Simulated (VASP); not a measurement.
Set up this calculation in VASP 6.6.1, as the native input.

| Item | Value |
| --- | --- |
| Task | relaxation of cell and atoms |
| Functional | PBE |
| Potentials or basis | VASP PAW PBE potentials, release 64 (B_h, P) |
| Cutoff | 1230 eV |
| k mesh | 6 × 6 × 6 |
| Occupations | gaussian, width 0.1 eV |
| Spin | no spin polarisation |
| Dipole correction | no |
| Further INCAR settings | ALGO = Normal; EDIFF = 1e-07; IBRION = 2; EDIFFG = -0.04; NSW = 90; ISIF = 3 |

The structure of B3P lies in POSCAR:

```
B3P
1.0
    3.9276286300      0.0000000000      0.0000000000
   -1.9638143200      3.4014261700      0.0000000000
    0.0000000000      0.0000000000      3.3219461100
B P
3 1
Direct
    0.5603524900      0.4396475100      0.5000000000
    0.5603524900      0.1207049800      0.5000000000
    0.8792950200      0.4396475100      0.5000000000
    0.3333333300      0.6666666700      0.0000000000
```

The cell was generated, and may not be a known phase.

One way to write it, as run:

INCAR

```
SYSTEM = B3P
PREC     = Accurate       ! precision mode
ENCUT    = 1230           ! plane-wave cutoff, eV
EDIFF    = 1E-7           ! SCF threshold, eV
ISMEAR   = 0              ! smearing method
SIGMA    = 0.1            ! smearing width, eV
LREAL    = .FALSE.        ! projectors in reciprocal space
LASPH    = .TRUE.         ! aspherical terms in the spheres
NELM     = 120            ! most SCF steps
ALGO     = Normal         ! electronic algorithm
ISIF     = 3              ! what is computed and relaxed
LWAVE    = .FALSE.        ! write WAVECAR
LCHARG   = .FALSE.        ! write CHGCAR
GGA      = PE             ! functional
IBRION   = 2              ! ionic algorithm
NSW      = 90             ! ionic steps
EDIFFG   = -0.04          ! ionic threshold
GGA_COMPAT= .FALSE.      
NELMIN   = 4
```

KPOINTS

```
regular mesh
0
G
  6 6 6
  0 0 0
```

Potentials or basis: VASP PAW PBE potentials, release 64 (B_h, P).

Command:

```sh
$ cat potpaw_PBE.64/B_h/POTCAR potpaw_PBE.64/P/POTCAR > POTCAR
$ mpirun -np 1 vasp_std > vasp.out
```

Results of the run:

```yaml
Relaxed_volume: 9.97 Å³/atom
Relaxed_cell: a = 3.745 Å, b = 3.745 Å, c = 3.285 Å, α = 90.00°, β = 90.00°, γ = 120.00°
Space_group_after_relaxing_to_0.1_Å: P-6m2 (No. 187)
Pressure_after_relaxing: 0.0 GPa
Largest_force_after_relaxing: 0.023 eV/Å
Band_gap_on_the_k_mesh: zero (bands 7 and 8 overlap by 2.48 eV)
```

It took 5.1 min on 1 thread of Intel(R) Xeon(R) 6975P-C (Granite Rapids), on a shared host, peak memory 0.33 GiB.
